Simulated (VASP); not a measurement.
# C (P6_3/mmc) in VASP: notebook

Runs on C. Level: LDA. Tasks: single point.

All numbers are computed with VASP 6.6.1; they aren't measurements. Logs are shortened: lines on timing, memory, paths and dates and some standing lists are left out, and cuts for length are marked.

## (1) The cell of the first run

It takes space group P6_3/mmc (No. 194, hexagonal). Conventional cell: a = 2.490 Å, b = 2.490 Å, c = 8.214 Å, α = 90.00°, β = 90.00°, γ = 120.00°. C (site symmetry 3m) has 4 C at 1.53 Å within 2.0 Å. C (site symmetry 3m) has 4 C at 1.53 to 1.55 Å within 2.0 Å.

## (2) Single point, LDA

Contents of INCAR:

```
ALGO = Normal
EDIFF = 1E-6
ENCUT = 1300
GGA = CA
GGA_COMPAT = F
ISIF = 2
ISMEAR = 0
LASPH = T
LCHARG = F
LREAL = F
LWAVE = F
NBANDS = 26
NELM = 120
PREC = Accurate
SIGMA = 0.02
```

Contents of KPOINTS:

```
k-points
0
Gamma
  12 12 4
```

Contents of POSCAR:

```
C
1.0
    2.4896249417      0.0000000000      0.0000000000
   -1.2448124708      2.1560784454      0.0000000000
    0.0000000000      0.0000000000      8.2142660865
C
8
Direct
    0.0000000000      0.0000000000      0.0929365318
    0.0000000000      0.0000000000      0.5929365318
    0.0000000000      0.0000000000      0.4070634682
    0.0000000000      0.0000000000      0.9070634682
    0.3333333333      0.6666666667      0.1555443640
    0.6666666667      0.3333333333      0.6555443640
    0.3333333333      0.6666666667      0.3444556360
    0.6666666667      0.3333333333      0.8444556360
```

Potentials or basis: VASP PAW LDA potentials, release 64 (C_h).

Run with:

```console
cat potpaw_LDA.64/C_h/POTCAR > POTCAR
mpirun -np 1 vasp_std > vasp.out
```

OUTCAR:

```text
EDIFF = 1E-6
   ENCUT = 1300
   GGA = CA
   ISIF = 2
   ISMEAR = 0
   LASPH = T
   LREAL = F
   NELM = 120
   PREC = Accurate

 ion  position               nearest neighbor table
   1  0.000  0.000  0.093-
   2  0.000  0.000  0.593-
   3  0.000  0.000  0.407-
   4  0.000  0.000  0.907-
   5  0.333  0.667  0.156-
   6  0.667  0.333  0.656-
   7  0.333  0.667  0.344-
   8  0.667  0.333  0.844-

  LATTYP: Found a hexagonal cell.
 ALAT       =     2.4896249417
 C/A-ratio  =     3.2993990175

  Lattice vectors:

 A1 = (   2.4896249417,   0.0000000000,   0.0000000000)
 A2 = (  -1.2448124708,   2.1560784454,   0.0000000000)
 A3 = (   0.0000000000,   0.0000000000,   8.2142660865)

Analysis of symmetry for initial positions (statically):
=====================================================================
 Subroutine PRICEL returns:
 Original cell was already a primitive cell.

 Routine SETGRP: Setting up the symmetry group for a
 hexagonal supercell.

 Subroutine GETGRP returns: Found 24 space group operations
 (whereof 12 operations were pure point group operations)
 out of a pool of 24 trial point group operations.

The static configuration has the point symmetry D_3d.
 The point group associated with its full space group is D_6h.

Analysis of symmetry for dynamics (positions and initial velocities):
=====================================================================
 Subroutine PRICEL returns:
 Original cell was already a primitive cell.

 Routine SETGRP: Setting up the symmetry group for a
 hexagonal supercell.

 Subroutine GETGRP returns: Found 24 space group operations
 (whereof 12 operations were pure point group operations)
 out of a pool of 24 trial point group operations.

The dynamic configuration has the point symmetry D_3d.
 The point group associated with its full space group is D_6h.

 Subroutine INISYM returns: Found 24 space group operations
 (whereof 12 operations are pure point group operations),
 and found     1 'primitive' translations

----------------------------------------------------------------------------------------

                                     Primitive cell

  volume of cell :      44.0928

  direct lattice vectors                    reciprocal lattice vectors
     2.489624942  0.000000000  0.000000000     0.401666927  0.231902508  0.000000000
    -1.244812471  2.156078445  0.000000000     0.000000000  0.463805017  0.000000000
     0.000000000  0.000000000  8.214266087     0.000000000  0.000000000  0.121739421

  length of vectors
     2.489624942  2.489624942  8.214266087     0.463805017  0.463805017  0.121739421

  position of ions in fractional coordinates (direct lattice)
     0.000000000  0.000000000  0.092936532
     0.000000000  0.000000000  0.592936532
     0.000000000  0.000000000  0.407063468
     0.000000000  0.000000000  0.907063468
     0.333333333  0.666666667  0.155544364
     0.666666667  0.333333333  0.655544364
     0.333333333  0.666666667  0.344455636
     0.666666667  0.333333333  0.844455636

  ion indices of the primitive-cell ions
   primitive index   ion index
                 1           1
                 2           2
                 3           3
                 4           4
                 5           5
                 6           6
                 7           7
                 8           8

----------------------------------------------------------------------------------------

 KPOINTS: k-points

Automatic generation of k-mesh.
 Grid dimensions read from file:
 generate k-points for:   12   12    4

 Generating k-lattice:

  Cartesian coordinates                     Fractional coordinates (reciprocal lattice)
     0.033472244  0.019325209  0.000000000     0.083333333 -0.000000000  0.000000000
     0.000000000  0.038650418  0.000000000     0.000000000  0.083333333  0.000000000
     0.000000000  0.000000000  0.030434855     0.000000000  0.000000000  0.250000000

  Length of vectors
     0.038650418  0.038650418  0.030434855

  Shift w.r.t. Gamma in fractional coordinates (k-lattice)
     0.000000000  0.000000000  0.000000000

 Subroutine IBZKPT returns following result:
 ===========================================

 Found     57 irreducible k-points:

 Following reciprocal coordinates:
            Coordinates               Weight
  0.000000  0.000000  0.000000      1.000000
  0.083333  0.000000  0.000000      6.000000
  0.166667  0.000000  0.000000      6.000000
  0.250000  0.000000  0.000000      6.000000
  0.333333  0.000000  0.000000      6.000000
  0.416667  0.000000  0.000000      6.000000
[... 16 lines left out ...]
  0.250000  0.000000  0.250000     12.000000
  0.333333  0.000000  0.250000     12.000000
 [... further k-points ...]
   k-points           NKPTS =     57   k-points in BZ     NKDIM =     57   number of bands    NBANDS=     26
   number of dos      NEDOS =    301   number of ions     NIONS =      8
   total plane-waves  NPLWV =  88200
   dimension x,y,z NGX =    30 NGY =   30 NGZ =   98
   dimension x,y,z NGXF=    60 NGYF=   60 NGZF=  196
   ions per type =               8
   NGX,Y,Z   is equivalent  to a cutoff of  20.03, 20.03, 19.83 a.u.
   NGXF,Y,Z  is equivalent  to a cutoff of  40.07, 40.07, 39.67 a.u.
 SYSTEM =  unknown system
   PREC   = accura    normal or accurate (medium, high low for compatibility)
   ISTART =      0    job   : 0-new  1-cont  2-samecut
   ICHARG =      2    charge: 1-file 2-atom 10-const
   ISPIN  =      1    spin polarized calculation?
   LNONCOLLINEAR =      F non collinear calculations
   LSORBIT =      F    spin-orbit coupling
   LASPH  =      T    aspherical Exc in radial PAW
   ENCUT  = 1300.0 eV  95.55 Ry    9.77 a.u.   7.32  7.32 24.15*2*pi/ulx,y,z
   NELM   =    120;   NELMIN=  2; NELMDL= -5     # of ELM steps
   EDIFF  = 0.1E-05   stopping-criterion for ELM
   LREAL  =      F    real-space projection
   EDIFFG = 0.1E-04   stopping-criterion for IOM
   NSW    =      0    number of steps for IOM
   IBRION =     -1    ionic relax: 0-MD 1-quasi-New 2-CG
   NFREE  =      0    steps in history (QN), initial steepest desc. (CG)
   ISIF   =      2    stress and relaxation
   ISYM   =      2    0-nonsym 1-usesym 2-fastsym
   POTIM  = 0.5000    time-step for ionic-motion
   TEBEG  =    0.0;   TEEND  =   0.0 temperature during run
   PSTRESS=    0.0 pullay stress
   NELECT =      32.0000    total number of electrons
   NUPDOWN=      -1.0000    fix difference up-down
   EMIN   =  10.00;   EMAX   =-10.00  energy-range for DOS
   EFERMI =   0.00;   METHOD = LEGACY
   ISMEAR =     0;   SIGMA  =   0.02  broadening in eV -4-tet -1-fermi 0-gaus
   EFERMI_NEDOS =   21; number of points for ismear=-14 and -15
   IALGO  =     38    algorithm
   IMIX   =      4    mixing-type and parameters
     AMIX     =   0.40;   BMIX     =  1.00
     AMIX_MAG =   1.60;   BMIX_MAG =  1.00
  volume/ion in A,a.u.               =       5.51        37.19
  Fermi-wavevector in a.u.,A,eV,Ry     =   1.471191  2.780148 29.448492  2.164403
  Thomas-Fermi vector in A             =   2.586357
   LORBIT       =      0    0 simple, 1 ext, 2 COOP (PROOUT), +10 PAW based schemes
   GGA     = CA    functional components
   LHFCALC =     F    Hartree Fock is set to
   AEXX    =    0.0000 exact exchange contribution
   IVDW    =     0    specifies the selected vdW correction
   LEPSILON=     F    determine dielectric tensor
   LRPA    =     F    only Hartree local field effects (RPA)
 non-spin polarized calculation
 Gauss-broadening in eV      SIGMA  =   0.02
  energy-cutoff  :     1300.00
  volume of cell :       44.09
 maximum number of plane-waves:      4764
 NGX is ok and might be reduce to    30

 number of electron      32.0000000 magnetization

 Free energy of the ion-electron system (eV)
  ---------------------------------------------------
  ext. energy  EPLUGINS =         0.00000000
  ---------------------------------------------------
  free energy    TOTEN  =       -80.99686379 eV

  energy without entropy =      -80.99686379  energy(sigma->0) =      -80.99686379

 E-fermi :  11.6056     XC(G=0): -13.7902

 val. band max:       11.4622555927   @ k =   0.0000   0.0000   0.0000
 cond. band min:      16.0492384042   @ k =   0.4167   0.0000   0.0000
 fundamental gap:      4.5869828115
 Fermi energy:        11.6056181543

 k-point     1 :       0.0000    0.0000    0.0000
  band No.  band energies     occupation
      1     -10.3961      2.00000
      2      -8.7235      2.00000
      3      -8.6168      2.00000
      4      -4.5022      2.00000
      5      -2.3771      2.00000
      6       4.5147      2.00000
[... 18 lines left out ...]
     25      20.0903      0.00000
     26      20.5249      0.00000

 k-point     2 :       0.0833    0.0000    0.0000
  band No.  band energies     occupation
      1     -10.2212      2.00000
      2      -8.5510      2.00000
      3      -8.4451      2.00000
      4      -4.3478      2.00000
      5      -2.2113      2.00000
      6       4.6049      2.00000
[... 18 lines left out ...]
     25      20.3662      0.00000
     26      21.0237      0.00000

 k-point     3 :       0.1667    0.0000    0.0000
  band No.  band energies     occupation
      1      -9.6980      2.00000
      2      -8.0355      2.00000
      3      -7.9321      2.00000
      4      -3.8863      2.00000
      5      -1.7243      2.00000
      6       4.8019      2.00000
[... 572 lines left out ...]
 k-point    23 :       0.2500    0.0000    0.2500
  band No.  band energies     occupation
      1      -8.7254      2.00000
      2      -7.8736      2.00000
      3      -6.2005      2.00000
      4      -3.8984      2.00000
      5      -0.0496      2.00000
      6       3.0493      2.00000
[... 18 lines left out ...]
     25      21.7985      0.00000
     26      23.2603      0.00000

 k-point    24 :       0.3333    0.0000    0.2500
  band No.  band energies     occupation
      1      -7.5328      2.00000
      2      -6.6940      2.00000
      3      -5.0561      2.00000
      4      -2.8295      2.00000
      5       0.2295      2.00000
      6       1.1671      2.00000
[... 18 lines left out ...]
     25      22.0765      0.00000
     26      23.8845      0.00000

 [... further k-points ...]

------------------------ aborting loop because EDIFF is reached ----------------------------------------

  FORCE on cell =-STRESS in cart. coord.  units (eV):
  Direction    XX          YY          ZZ          XY          YZ          ZX
  --------------------------------------------------------------------------------------
  -------------------------------------------------------------------------------------
  Total        0.2843538      0.2843538      0.2715485      0.0000000     -0.0000000     -0.0000000
  in kB       10.3324283     10.3324283      9.8671273      0.0000000     -0.0000000     -0.0000000
  external PRESSURE =      10.1773280 kB  Pullay stress =       0.0000000 kB

 VOLUME and BASIS-vectors are now :
 -----------------------------------------------------------------------------
  energy-cutoff  :     1300.00
  volume of cell :       44.09
      direct lattice vectors                 reciprocal lattice vectors
     2.489624942  0.000000000  0.000000000     0.401666927  0.231902508  0.000000000
    -1.244812471  2.156078445  0.000000000     0.000000000  0.463805017  0.000000000
     0.000000000  0.000000000  8.214266087     0.000000000  0.000000000  0.121739421

 POSITION                                       TOTAL-FORCE (eV/Angst)
 -----------------------------------------------------------------------------------
      0.00000      0.00000      0.76341         0.000000     -0.000000     -0.000299
      0.00000      0.00000      4.87054        -0.000000      0.000000     -0.000299
      0.00000      0.00000      3.34373         0.000000     -0.000000      0.000299
      0.00000      0.00000      7.45086        -0.000000      0.000000      0.000299
     -0.00000      1.43739      1.27768        -0.000000      0.000000      0.000561
      1.24481      0.71869      5.38482         0.000000      0.000000      0.000561
     -0.00000      1.43739      2.82945        -0.000000     -0.000000     -0.000561
      1.24481      0.71869      6.93658         0.000000     -0.000000     -0.000561
 -----------------------------------------------------------------------------------
    total drift:                                0.000000     -0.000000      0.000000

  FREE ENERGIE OF THE ION-ELECTRON SYSTEM (eV)
  ---------------------------------------------------
  free  energy   TOTEN  =       -80.9968637862 eV

  energy  without entropy=      -80.9968637862  energy(sigma->0) =      -80.99686379
```

Wall time 1.7 min (1 thread of Intel Xeon Platinum 8488C (Sapphire Rapids), shared host); peak memory 0.32 GiB.

Results:

```yaml
Free_energy: -80.9969 eV
Pressure: 1.0 GPa
Band_gap_on_the_k_mesh: 4.59 eV (least direct gap 5.32 eV)
```

Levels at points of the mesh, in eV from the valence-band top:
```
           k point  band 14  band 15  band 16  band 17  band 18  band 19
(0.00, 0.00, 0.00)    -0.24     0.00     0.00     5.32     5.32     5.49
(0.50, 0.00, 0.00)    -4.78    -3.79    -3.04     4.64     5.64     6.03
(0.00, 0.00, 0.50)    -0.67    -0.67    -0.67     6.11     6.11     6.11
(0.50, 0.00, 0.50)    -4.85    -3.76    -3.76     4.98     4.98     6.98
```

A k mesh can miss the band edges. LDA gaps usually lie below the measured ones, often by a third to a half.

## (3) Single point, LDA

This run uses another cell than the first one, of 5.67 Å³/atom.

Contents of INCAR:

```
  PREC = Accurate
  ENCUT = 600
  EDIFF = 1E-6
  ISMEAR = 0
  SIGMA = 0.1
  LREAL = F
  LASPH = T
  NELM = 120
  ALGO = Normal
  ISIF = 2
  LWAVE = F
  LCHARG = F
  GGA = CA
  NBANDS = 26
  GGA_COMPAT = F
```

Contents of KPOINTS:

```
regular mesh
0
Gamma
  9 9 2
```

Contents of POSCAR:

```
C
1.0
    2.5220988435      0.0000000000      0.0000000000
   -1.2610494217      2.1842016693      0.0000000000
    0.0000000000      0.0000000000      8.2371000000
C
8
Direct
    0.0000000000      0.0000000000      0.0937500000
    0.0000000000      0.0000000000      0.5937500000
    0.0000000000      0.0000000000      0.4062500000
    0.0000000000      0.0000000000      0.9062500000
    0.3333333333      0.6666666667      0.1562500000
    0.6666666667      0.3333333333      0.6562500000
    0.3333333333      0.6666666667      0.3437500000
    0.6666666667      0.3333333333      0.8437500000
```

Potentials or basis: VASP PAW LDA potentials, release 64 (C).

Run with:

```console
cat potpaw_LDA.64/C/POTCAR > POTCAR
mpirun -np 1 vasp_std > vasp.out
```

It took 23 s on 1 thread of Intel Xeon 8481C, shared host; peak memory 0.15 GiB.

Results (log left out):

| Quantity | Value |
| --- | --- |
| Free energy | -80.8756 eV |
| Pressure | -11.8 GPa |
| Largest force | 0.332 eV/Å |
| Band gap on the k mesh | 4.39 eV (least direct gap 5.13 eV) |

Forces on the atoms (eV/Å):
```
C    0.000  0.000 -0.332
C    0.000  0.000 -0.332
C    0.000  0.000  0.332
C    0.000  0.000  0.332
C    0.000  0.000 -0.327
C    0.000  0.000 -0.327
C    0.000  0.000  0.327
C    0.000  0.000  0.327
```

Stress tensor (GPa, compression positive):
```
-15.98   0.00   0.00
  0.00 -15.98   0.00
  0.00   0.00  -3.51
```

Levels at points of the mesh, in eV from the valence-band top:
| k point | band 14 | band 15 | band 16 | band 17 | band 18 | band 19 |
| --- | --- | --- | --- | --- | --- | --- |
| (0.00, 0.00, 0.00) | -0.22 | 0.00 | 0.00 | 5.13 | 5.13 | 5.66 |
| (0.00, 0.00, 0.50) | -0.67 | -0.67 | -0.67 | 5.92 | 5.92 | 5.92 |

Caveat: the stress differs along the axes, from -16 to -4 GPa. A k mesh can miss the band edges.

## (4) Single point, LDA

Contents of INCAR:

```
SYSTEM = C
ALGO = Normal ; EDIFF = 1E-6
ENCUT = 600 ; GGA_COMPAT = .FALSE.
ISIF = 2 ; ISMEAR = 0
LASPH = .TRUE. ; LCHARG = .FALSE.
LREAL = .FALSE. ; LWAVE = .FALSE.
NBANDS = 26 ; NELM = 120
PREC = Accurate ; SIGMA = 0.1
```

Contents of KPOINTS:

```
k-points
0
G
  9 9 4
  0 0 0
```

Contents of POSCAR:

```
C
1.0
    2.4896465577      0.0000000000      0.0000000000
   -1.2448232788      2.1560971654      0.0000000000
    0.0000000000      0.0000000000      8.2132711584
C
8
Direct
    0.0000000000      0.0000000000      0.0929327128
    0.0000000000      0.0000000000      0.5929327128
    0.0000000000      0.0000000000      0.4070672872
    0.0000000000      0.0000000000      0.9070672872
    0.3333333333      0.6666666667      0.1555700533
    0.6666666667      0.3333333333      0.6555700533
    0.3333333333      0.6666666667      0.3444299467
    0.6666666667      0.3333333333      0.8444299467
```

Run with:

```console
cat potpaw_LDA.64/C/POTCAR > POTCAR
mpirun -np 1 vasp_std > vasp.out
```

Run time: 27 s. Hardware: 1 thread of Intel Xeon (Emerald Rapids), shared host; peak memory 0.16 GiB.

It converged, with:

```yaml
Free_energy: -80.9346 eV
Pressure: 1.0 GPa
Largest_force: 0.009 eV/Å
Band_gap_on_the_k_mesh: 4.60 eV (least direct gap 5.32 eV)
```

Forces in eV/Å, atoms in the order of the input:
```
C    0.000  0.000  0.005
C    0.000  0.000  0.005
C    0.000  0.000 -0.005
C    0.000  0.000 -0.005
C    0.000  0.000 -0.009
C    0.000  0.000 -0.009
C    0.000  0.000  0.009
C    0.000  0.000  0.009
```

Stress tensor (GPa, compression positive):
```
0.94 0.00 0.00
0.00 0.94 0.00
0.00 0.00 1.06
```

Levels at points of the mesh, in eV from the valence-band top:
```csv
k point,band 12,band 13,band 14,band 15,band 16,band 17,band 18,band 19,band 20,band 21
"(0.00, 0.00, 0.00)",-1.77,-1.77,-0.25,0.00,0.00,5.32,5.32,5.50,7.15,7.15
"(0.00, 0.00, 0.50)",-2.68,-0.67,-0.67,-0.67,-0.67,6.10,6.10,6.10,6.10,6.79
```

A k mesh can miss the band edges.

## (5) Overview

| potentials or basis | cell | k mesh | cutoff (eV) | smearing | gap on the mesh (eV) | pressure (GPa) | largest force (eV/Å) |
| --- | --- | --- | --- | --- | --- | --- | --- |
| VASP PAW LDA potentials, release 64 (C_h) | a = 2.490, b = 2.490, c = 8.214 Å, angles 90.0, 90.0, 120.0°, 8 atoms, atomic positions A | 12 × 12 × 4 | 1300 | gaussian 0.02 eV | 4.59 | 1.0 | - |
| VASP PAW LDA potentials, release 64 (C) | a = 2.522, b = 2.522, c = 8.237 Å, angles 90.0, 90.0, 120.0°, 8 atoms, atomic positions B | 9 × 9 × 2 | 600 | gaussian 0.1 eV | 4.39 | -11.8 | 0.33 |
| VASP PAW LDA potentials, release 64 (C) | a = 2.490, b = 2.490, c = 8.213 Å, angles 90.0, 90.0, 120.0°, 8 atoms, atomic positions A | 9 × 9 × 4 | 600 | gaussian 0.1 eV | 4.60 | 1.0 | 0.01 |

Alike in all rows: task single point; level LDA; no spin polarisation.

Caveats: the stress differs along the axes, from -16 to -4 GPa (at least some runs).

Total energies depend on the potentials used, so only differences within one code and one set of settings carry meaning.
